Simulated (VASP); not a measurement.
# Ir (Fm-3m) in VASP: a series of runs

Aim: see how the results for Ir move with the level of theory and the settings. Levels: PBEsol, PBE-based screened hybrid with 25 % exact exchange. Tasks: relaxation of cell and atoms, single point.

Everything below comes from runs of VASP 6.6.1. Logs are shortened: lines on timing, memory, paths and dates and some standing lists are left out, and cuts for length are marked.

**1. The cell of the first run**

The structure is cubic, space group Fm-3m (No. 225). The conventional cell has a = 3.831 Å, b = 3.831 Å, c = 3.831 Å, α = 90.00°, β = 90.00°, γ = 90.00°. Ir (site symmetry m-3m) has 12 Ir at 2.71 Å within 3.6 Å.

**2. Relaxation of cell and atoms, PBEsol, target pressure 20 GPa, at which the enthalpy is minimised**

The input, INCAR:

```
PREC = Accurate ; ENCUT = 600
EDIFF = 1E-7 ; ISMEAR = -1
SIGMA = 0.05 ; LREAL = False
LASPH = True ; NELM = 80
ALGO = Normal ; ISIF = 3
LWAVE = False ; LCHARG = False
GGA = PS ; IBRION = 2
NSW = 80 ; EDIFFG = -0.02
PSTRESS = 200.0
```

The input, KPOINTS:

```
regular mesh
0
Gamma
  12 12 12
```

The input, POSCAR:

```
Ir
1.0
    0.0000000000      1.9156000000      1.9156000000
    1.9156000000      0.0000000000      1.9156000000
    1.9156000000      1.9156000000      0.0000000000
Ir
1
Direct
    0.0000000000      0.0000000000      0.0000000000
```

Potentials or basis: VASP PAW PBE potentials, release 64 (Ir).

On the command line:

```console
$ cat potpaw_PBE.64/Ir/POTCAR > POTCAR
$ mpirun -np 1 vasp_std > vasp.out
```

OUTCAR:

```text
PREC = Accurate
   ENCUT = 600
   EDIFF = 1E-7
   ISMEAR = -1
   LREAL = False
   LASPH = True
   NELM = 80
   ISIF = 3
   GGA = PS
   IBRION = 2
   NSW = 80
   EDIFFG = -0.02
   PSTRESS = 200.0

 ion  position               nearest neighbor table
   1  0.000  0.000  0.000-

  LATTYP: Found a face centered cubic cell.
 ALAT       =     3.8312000000

  Lattice vectors:

 A1 = (   0.0000000000,   1.9156000000,   1.9156000000)
 A2 = (   1.9156000000,   0.0000000000,   1.9156000000)
 A3 = (   1.9156000000,   1.9156000000,   0.0000000000)

Analysis of symmetry for initial positions (statically):
=====================================================================
 Subroutine PRICEL returns:
 Original cell was already a primitive cell.

 Routine SETGRP: Setting up the symmetry group for a
 face centered cubic supercell.

 Subroutine GETGRP returns: Found 48 space group operations
 (whereof 48 operations were pure point group operations)
 out of a pool of 48 trial point group operations.

The static configuration has the point symmetry O_h .

Analysis of symmetry for dynamics (positions and initial velocities):
=====================================================================
 Subroutine PRICEL returns:
 Original cell was already a primitive cell.

 Routine SETGRP: Setting up the symmetry group for a
 face centered cubic supercell.

 Subroutine GETGRP returns: Found 48 space group operations
 (whereof 48 operations were pure point group operations)
 out of a pool of 48 trial point group operations.

The dynamic configuration has the point symmetry O_h .

 Subroutine INISYM returns: Found 48 space group operations
 (whereof 48 operations are pure point group operations),
 and found     1 'primitive' translations

----------------------------------------------------------------------------------------

                                     Primitive cell

  volume of cell :      14.0587

  direct lattice vectors                    reciprocal lattice vectors
     0.000000000  1.915600000  1.915600000    -0.261014826  0.261014826  0.261014826
     1.915600000  0.000000000  1.915600000     0.261014826 -0.261014826  0.261014826
     1.915600000  1.915600000  0.000000000     0.261014826  0.261014826 -0.261014826

  length of vectors
     2.709067500  2.709067500  2.709067500     0.452090940  0.452090940  0.452090940

  position of ions in fractional coordinates (direct lattice)
     0.000000000  0.000000000  0.000000000

  ion indices of the primitive-cell ions
   primitive index   ion index
                 1           1

----------------------------------------------------------------------------------------

 KPOINTS: regular mesh

Automatic generation of k-mesh.
 Grid dimensions read from file:
 generate k-points for:   12   12   12

 Generating k-lattice:

  Cartesian coordinates                     Fractional coordinates (reciprocal lattice)
    -0.021751235  0.021751235  0.021751235     0.083333333  0.000000000  0.000000000
     0.021751235 -0.021751235  0.021751235     0.000000000  0.083333333  0.000000000
     0.021751235  0.021751235 -0.021751235     0.000000000  0.000000000  0.083333333

  Length of vectors
     0.037674245  0.037674245  0.037674245

  Shift w.r.t. Gamma in fractional coordinates (k-lattice)
     0.000000000  0.000000000  0.000000000

 Subroutine IBZKPT returns following result:
 ===========================================

 Found     72 irreducible k-points:

 Following reciprocal coordinates:
            Coordinates               Weight
  0.000000  0.000000  0.000000      1.000000
  0.083333  0.000000  0.000000      8.000000
  0.166667  0.000000  0.000000      8.000000
  0.250000  0.000000  0.000000      8.000000
  0.333333  0.000000  0.000000      8.000000
  0.416667  0.000000  0.000000      8.000000
[... 16 lines left out ...]
  0.500000  0.166667  0.000000     24.000000
 -0.416667  0.166667  0.000000     24.000000
 [... further k-points ...]
   k-points           NKPTS =     72   k-points in BZ     NKDIM =     72   number of bands    NBANDS=      8
   number of dos      NEDOS =    301   number of ions     NIONS =      1
   total plane-waves  NPLWV =  13824
   dimension x,y,z NGX =    24 NGY =   24 NGZ =   24
   dimension x,y,z NGXF=    48 NGYF=   48 NGZF=   48
   ions per type =               1
   NGX,Y,Z   is equivalent  to a cutoff of  14.73, 14.73, 14.73 a.u.
   NGXF,Y,Z  is equivalent  to a cutoff of  29.46, 29.46, 29.46 a.u.
 SYSTEM =  unknown system
   PREC   = accura    normal or accurate (medium, high low for compatibility)
   ISTART =      0    job   : 0-new  1-cont  2-samecut
   ICHARG =      2    charge: 1-file 2-atom 10-const
   ISPIN  =      1    spin polarized calculation?
   LNONCOLLINEAR =      F non collinear calculations
   LSORBIT =      F    spin-orbit coupling
   LASPH  =      T    aspherical Exc in radial PAW
   ENCUT  =  600.0 eV  44.10 Ry    6.64 a.u.   5.41  5.41  5.41*2*pi/ulx,y,z
   NELM   =     80;   NELMIN=  2; NELMDL= -5     # of ELM steps
   EDIFF  = 0.1E-06   stopping-criterion for ELM
   LREAL  =      F    real-space projection
   EDIFFG = -.2E-01   stopping-criterion for IOM
   NSW    =     80    number of steps for IOM
   IBRION =      2    ionic relax: 0-MD 1-quasi-New 2-CG
   NFREE  =      1    steps in history (QN), initial steepest desc. (CG)
   ISIF   =      3    stress and relaxation
   ISYM   =      2    0-nonsym 1-usesym 2-fastsym
   POTIM  = 0.5000    time-step for ionic-motion
   TEBEG  =    0.0;   TEEND  =   0.0 temperature during run
   PSTRESS=  200.0 pullay stress
   NELECT =       9.0000    total number of electrons
   NUPDOWN=      -1.0000    fix difference up-down
   EMIN   =  10.00;   EMAX   =-10.00  energy-range for DOS
   EFERMI =   0.00;   METHOD = LEGACY
   ISMEAR =    -1;   SIGMA  =   0.05  broadening in eV -4-tet -1-fermi 0-gaus
   EFERMI_NEDOS =   21; number of points for ismear=-14 and -15
   IALGO  =     38    algorithm
   IMIX   =      4    mixing-type and parameters
     AMIX     =   0.40;   BMIX     =  1.00
     AMIX_MAG =   1.60;   BMIX_MAG =  1.00
  volume/ion in A,a.u.               =      14.06        94.87
  Fermi-wavevector in a.u.,A,eV,Ry     =   1.410937  2.666284 27.085691  1.990742
  Thomas-Fermi vector in A             =   2.532839
   LORBIT       =      0    0 simple, 1 ext, 2 COOP (PROOUT), +10 PAW based schemes
   GGA     = PS    functional components
   LHFCALC =     F    Hartree Fock is set to
   AEXX    =    0.0000 exact exchange contribution
   IVDW    =     0    specifies the selected vdW correction
   LEPSILON=     F    determine dielectric tensor
   LRPA    =     F    only Hartree local field effects (RPA)
 conjugate gradient relaxation of ions
 non-spin polarized calculation
  energy-cutoff  :      600.00
  volume of cell :       14.06
 maximum number of plane-waves:       495
 NGX is ok and might be reduce to    24

--------------------------------------- Ionic step        1  -------------------------------------------

 number of electron       9.0000000 magnetization

 Free energy of the ion-electron system (eV)
  ---------------------------------------------------
  ext. energy  EPLUGINS =         0.00000000
  ---------------------------------------------------
  free energy    TOTEN  =        -9.84082155 eV

  energy without entropy =       -9.83606370  energy(sigma->0) =       -9.83844262

------------------------ aborting loop because EDIFF is reached ----------------------------------------

  FORCE on cell =-STRESS in cart. coord.  units (eV):
  Direction    XX          YY          ZZ          XY          YZ          ZX
  --------------------------------------------------------------------------------------
  -------------------------------------------------------------------------------------
  Total        0.0335072      0.0335072      0.0335072     -0.0000000      0.0000000     -0.0000000
  in kB        3.8186033      3.8186033      3.8186033     -0.0000000      0.0000000     -0.0000000
  external PRESSURE =    -196.1813967 kB  Pullay stress =     200.0000000 kB
[... 133 lines left out ...]
  enthalpy is  TOTEN    =        -8.1251257913 eV   P V=        1.6804241619

--------------------------------------- Ionic step        5  -------------------------------------------

 number of electron       9.0000000 magnetization

 Free energy of the ion-electron system (eV)
  ---------------------------------------------------
  ext. energy  EPLUGINS =         0.00000000
  ---------------------------------------------------
  free energy    TOTEN  =        -9.80342935 eV

  energy without entropy =       -9.79904098  energy(sigma->0) =       -9.80123516

 E-fermi :  11.2003     XC(G=0): -14.4029

 val. band max:       11.2001643319   @ k =  -0.2500   0.0833   0.0000
 cond. band min:      11.2554779869   @ k =   0.4167   0.4167   0.0000
 fundamental gap:      0.0553136551
 Fermi energy:        11.2002881285

 k-point     1 :       0.0000    0.0000    0.0000
  band No.  band energies     occupation
      1      -0.5960      2.00000
      2       6.9348      2.00000
      3       6.9348      2.00000
      4       6.9348      2.00000
      5       9.8747      2.00000
      6       9.8747      2.00000
      7      25.3646      0.00000
      8      31.2432      0.00000
[... 243 lines left out ...]
 k-point    24 :      -0.4167    0.1667    0.0000
  band No.  band energies     occupation
      1       3.4587      2.00000
      2       5.9865      2.00000
      3       7.7108      2.00000
      4       7.9110      2.00000
      5      11.6558      0.00022
      6      15.1274      0.00000
      7      18.8354      0.00000
      8      26.6565      0.00000

 [... further k-points ...]

------------------------ aborting loop because EDIFF is reached ----------------------------------------

  FORCE on cell =-STRESS in cart. coord.  units (eV):
  Direction    XX          YY          ZZ          XY          YZ          ZX
  --------------------------------------------------------------------------------------
  -------------------------------------------------------------------------------------
  Total        1.6789700      1.6789700      1.6789700     -0.0000000     -0.0000000      0.0000000
  in kB      200.0834742    200.0834742    200.0834742     -0.0000000     -0.0000000      0.0000000
  external PRESSURE =       0.0834742 kB  Pullay stress =     200.0000000 kB
[... 16 lines left out ...]
  FREE ENERGIE OF THE ION-ELECTRON SYSTEM (eV)
  ---------------------------------------------------
  free  energy   TOTEN  =        -9.8034293474 eV

  energy  without entropy=       -9.7990409807  energy(sigma->0) =       -9.80123516

  enthalpy is  TOTEN    =        -8.1251597836 eV   P V=        1.6782695638

 reached required accuracy - stopping structural energy minimisation
```

Run time: 18 s. Hardware: 1 thread of Intel Xeon 6975P-C (Granite Rapids), shared host; peak memory 0.16 GiB.

Results:

- Free energy: -9.8034 eV
- Relaxed volume: 13.44 Å³/atom
- Relaxed cell: a = 2.669 Å, b = 2.669 Å, c = 2.669 Å, α = 60.00°, β = 60.00°, γ = 60.00°
- Space group after relaxing (to 0.1 Å): Fm-3m (No. 225)
- Energy change on relaxing (the run minimises the enthalpy): +37.4 meV/atom
- Ionic steps: 5
- Pressure after relaxing: 20.0 GPa
- Band gap on the k mesh: zero (an odd number of electrons rules out a gap without spin polarisation)

The path:
| step | energy change (eV) | largest force (eV/Å) | pressure (GPa) | volume (Å³) |
| --- | --- | --- | --- | --- |
| 1 | 0.0000 | 0.0000 | 0.38 | 14.06 |
| 2 | 1.5239 | 0.0000 | 195.07 | 10.84 |
| 3 | 0.0302 | 0.0000 | 17.82 | 13.51 |
| 4 | 0.0353 | 0.0000 | 19.38 | 13.46 |
| 5 | 0.0374 | 0.0000 | 20.01 | 13.44 |

Final structure:
```xyz
1
Lattice="0.0000 1.8873 1.8873 1.8873 0.0000 1.8873 1.8873 1.8873 0.0000" Properties=species:S:1:pos:R:3 pbc="T T T"
Ir    0.0000    0.0000    0.0000
```

Levels at points of the mesh, in eV from the Fermi level:
```csv
k point,band 2,band 3,band 4,band 5,band 6,band 7
"(0.00, 0.00, 0.00)",-4.27,-4.27,-4.27,-1.33,-1.33,14.16
"(0.50, 0.00, 0.00)",-4.38,-4.38,-0.99,0.95,0.95,7.72
"(0.50, 0.50, 0.00)",-7.99,0.93,1.58,1.58,1.61,11.14
```

Caveat: the cell is relaxed towards a set pressure, so the run minimises the enthalpy, not the energy; the PAW data sets were made with another functional, which shifts forces and pressure a little; spin-orbit coupling is left out, which moves the levels of the heavy elements.

**3. Relaxation of cell and atoms, PBEsol, target pressure 30 GPa, at which the enthalpy is minimised**

The input, INCAR:

```
SYSTEM = Ir
ALGO = Normal ; EDIFF = 1E-6
EDIFFG = -0.02 ; ENCUT = 600
GGA = PS ; IBRION = 2
ISIF = 3 ; ISMEAR = -1
LASPH = .True. ; LCHARG = .False.
LREAL = .False. ; LWAVE = .False.
NELM = 100 ; NSW = 80
PREC = Accurate ; PSTRESS = 300.0
SIGMA = 0.05
```

The input, KPOINTS:

```
k-points
0
Gamma
  12 12 12
  0 0 0
```

POSCAR is that of step 2.

Potentials or basis: VASP PAW PBE potentials, release 64 (Ir).

On the command line:

```console
$ cat potpaw_PBE.64/Ir/POTCAR > POTCAR
$ mpirun -np 1 vasp_std > vasp.out
```

It took 20 s on 1 thread of Intel Xeon 6975P-C (Granite Rapids), shared host; peak memory 0.16 GiB.

It converged, with:

- Free energy: -9.7629 eV
- Relaxed volume: 13.18 Å³/atom
- Relaxed cell: a = 2.652 Å, b = 2.652 Å, c = 2.652 Å, α = 60.00°, β = 60.00°, γ = 60.00°
- Space group after relaxing (to 0.1 Å): Fm-3m (No. 225)
- Energy change on relaxing (the run minimises the enthalpy): +77.9 meV/atom
- Ionic steps: 5
- Pressure after relaxing: 30.0 GPa
- Band gap on the k mesh: zero (an odd number of electrons rules out a gap without spin polarisation)

Step by step:
| step | energy change (eV) | largest force (eV/Å) | pressure (GPa) | volume (Å³) |
| --- | --- | --- | --- | --- |
| 1 | 0.0000 | 0.0000 | 0.38 | 14.06 |
| 2 | 4.1717 | 0.0000 | 421.47 | 9.41 |
| 3 | 0.0546 | 0.0000 | 24.64 | 13.32 |
| 4 | 0.0683 | 0.0000 | 27.88 | 13.24 |
| 5 | 0.0779 | 0.0000 | 30.03 | 13.18 |

Final structure:
```yaml
crystal:
  lattice:
    - [0.00000, 1.87502, 1.87502]
    - [1.87502, 0.00000, 1.87502]
    - [1.87502, 1.87502, 0.00000]
  atoms:
    - { symbol: Ir, position: [0.00000, 0.00000, 0.00000] }
```

Levels at points of the mesh, in eV from the Fermi level:
| k point | band 1 | band 2 | band 3 | band 4 | band 5 | band 6 | band 7 | band 8 |
| --- | --- | --- | --- | --- | --- | --- | --- | --- |
| (0.00, 0.00, 0.00) | -12.02 | -4.40 | -4.40 | -4.40 | -1.37 | -1.37 | 14.11 | 20.11 |
| (0.50, 0.00, 0.00) | -8.97 | -4.52 | -4.52 | -1.04 | 0.98 | 0.98 | 7.94 | 13.65 |
| (0.50, 0.50, 0.00) | -8.85 | -8.23 | 0.96 | 1.61 | 1.64 | 1.64 | 11.43 | 11.96 |

Caveat: the cell is relaxed towards a set pressure, so the run minimises the enthalpy, not the energy; the PAW data sets were made with another functional, which shifts forces and pressure a little; spin-orbit coupling is left out, which moves the levels of the heavy elements.

**4. Single point, PBE-based screened hybrid with 25 % exact exchange**

POSCAR is that of step 3.

The input, INCAR.step1:

```
SYSTEM = Ir
  ALGO = Normal
  EDIFF = 1E-5
  ENCUT = 520
  GGA = PE
  ISIF = 2
  ISMEAR = -1
  LASPH = .True.
  LCHARG = .False.
  LREAL = .False.
  LWAVE = .True.
  NBANDS = 10
  NELM = 60
  PREC = Accurate
  SIGMA = 0.05
```

The input, INCAR.step2:

```
SYSTEM = Ir
  AEXX = 0.25
  ALGO = Normal
  EDIFF = 1E-6
  ENCUT = 520
  GGA = PE
  HFSCREEN = 0.3
  ISIF = 2
  ISMEAR = -1
  ISTART = 1
  LASPH = .True.
  LCHARG = .False.
  LHFCALC = .True.
  LREAL = .False.
  LWAVE = .False.
  NBANDS = 10
  NELM = 60
  PREC = Accurate
  PRECFOCK = Normal
  SIGMA = 0.05
```

The input, KPOINTS:

```
k-points
0
Gamma
  6 6 6
  0 0 0
```

On the command line:

```console
$ cat potpaw_PBE.64/Ir/POTCAR > POTCAR
$ cp INCAR.step1 INCAR
$ mpirun -np 1 vasp_std > vasp.out
$ cp INCAR.step2 INCAR
$ mpirun -np 1 vasp_std > vasp.out
```

It took 2.7 min on 1 thread of Intel Xeon 6975P-C (Granite Rapids), shared host; peak memory 0.23 GiB.

Results (log left out):

- Free energy: -9.8201 eV
- Pressure: 1.9 GPa
- Band gap on the k mesh: zero (an odd number of electrons rules out a gap without spin polarisation)

Levels at points of the mesh, in eV from the Fermi level:
```tsv
k point	band 1	band 2	band 3	band 4	band 5	band 6	band 7	band 8
(0.00, 0.00, 0.00)	-11.65	-3.96	-3.96	-3.96	-1.16	-1.16	15.82	21.65
(0.50, 0.00, 0.00)	-8.50	-4.19	-4.19	-0.38	1.46	1.46	8.72	15.32
(0.50, 0.50, 0.00)	-8.44	-7.75	1.18	2.17	2.17	2.32	12.17	13.13
```

Caveat: the k points lie up to 0.47 Å⁻¹ apart, too coarse for converged energies and pressures of a metal; the PAW data sets were made with another functional, which shifts forces and pressure a little; spin-orbit coupling is left out, which moves the levels of the heavy elements.

**5. Summary**

```tsv
task	level	cell	k mesh	cutoff (eV)	grid for exact exchange (PRECFOCK)	share of exact exchange	screening parameter	gap on the mesh (eV)	pressure (GPa)
relaxation of cell and atoms	PBEsol	relaxed to 20 GPa	12 × 12 × 12	600	-	-	-	none	20.0
relaxation of cell and atoms	PBEsol	relaxed to 30 GPa	12 × 12 × 12	600	-	-	-	none	30.0
single point	PBE-based screened hybrid with 25 % exact exchange	as given	6 × 6 × 6	520	Normal	0.25	0.3 1/Å	none	1.9
```

Alike in all rows: potentials or basis VASP PAW PBE potentials, release 64 (Ir); no spin polarisation; smearing fermi-dirac 0.05 eV.

Caveats: some runs use coarse meshes; the PAW data sets were made with another functional, which shifts forces and pressure a little; spin-orbit coupling is left out, which moves the levels of the heavy elements; the cell is relaxed towards a set pressure, so the run minimises the enthalpy, not the energy (at least some runs).

Absolute energies hang on the potentials; compare differences alone.

The gap in the log of VASP goes by the Fermi energy; the results here count the filled bands.